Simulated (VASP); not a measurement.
Input of a VASP 6.6.1 run:

Contents of INCAR:

```
PREC     = Accurate       # precision mode
ENCUT    = 500            # plane-wave cutoff, eV
EDIFF    = 1E-6           # SCF threshold, eV
ISMEAR   = -1             # smearing method
SIGMA    = 0.05           # smearing width, eV
LREAL    = False          # projectors in reciprocal space
LASPH    = True           # aspherical terms in the spheres
NELM     = 120            # most SCF steps
ALGO     = Normal         # electronic algorithm
ISIF     = 2              # what is computed and relaxed
LWAVE    = False          # write WAVECAR
LCHARG   = False          # write CHGCAR
GGA      = PE             # functional
NBANDS   = 15             # bands
GGA_COMPAT= False
```

The input KPOINTS:

```
regular mesh
0
Gamma
  12 12 12
```

File POSCAR:

```
TiSi
1.0
    0.0000000000      2.8710830191      2.8710830191
    2.8710830191      0.0000000000      2.8710830191
    2.8710830191      2.8710830191      0.0000000000
Ti Si
1 1
Direct
    0.0000000000      0.0000000000      0.0000000000
    0.2500000000      0.2500000000      0.2500000000
```

Potentials or basis: VASP PAW PBE potentials, release 64 (Ti_sv, Si).

The run is started by

```sh
$ cat potpaw_PBE.64/Ti_sv/POTCAR potpaw_PBE.64/Si/POTCAR > POTCAR
$ mpirun -np 1 vasp_std > vasp.out
```

Question: Estimate the band gap on the k mesh.

Answer: 0.12 eV.

Question: Predict the pressure.

Answer: 1.7 GPa.

A k mesh can miss the band edges.

Cost: the PBE single point behind this (2 atoms in its input) needed 53 s on one MPI rank of Intel Xeon 8481C. The host was shared with other jobs, which can slow a run.
